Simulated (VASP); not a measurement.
A run of VASP 6.6.1 is set up as follows.

The input INCAR:

```
ALGO = Normal
EDIFF = 1E-6
ENCUT = 840
GGA_COMPAT = F
ISIF = 2
ISMEAR = 0
LASPH = T
LCHARG = F
LREAL = F
LWAVE = F
NBANDS = 15
NELM = 120
PREC = Accurate
SIGMA = 0.05
```

File KPOINTS:

```
k-points
0
Gamma
  6 6 6
```

Contents of POSCAR:

```
MgO
1.0
    0.0000000000      2.1351500000      2.1351500000
    2.1351500000      0.0000000000      2.1351500000
    2.1351500000      2.1351500000      0.0000000000
Mg O
1 1
Direct
    0.0702526755      0.0702526755     -0.0702526755
    0.5000000000      0.5000000000      0.5000000000
```

Potentials or basis: VASP PAW LDA potentials, release 64 (Mg_sv, O).

The run is started by

```bash
$ cat potpaw_LDA.64/Mg_sv/POTCAR potpaw_LDA.64/O/POTCAR > POTCAR
$ mpirun -np 1 vasp_std > vasp.out
```

(1) What does it give for the band gap on the k mesh?

(2) Predict the pressure.

## Answers

(1) 4.26 eV.

(2) -2.6 GPa.

Caveat: the k points lie up to 0.42 Å⁻¹ apart; the cell differs from its parent crystal (all Mg atoms moved -0.300 Å, as atom 1 towards its neighbour atom 2 (O) at 2.135 Å); forces of over 1 eV/Å act on the atoms, so gaps and moduli don't describe the material at rest.

The LDA single point behind this (2 atoms in its input) took 15 s of wall time on one MPI rank of AMD EPYC 7R13 (Zen 3). The host was shared with other jobs.
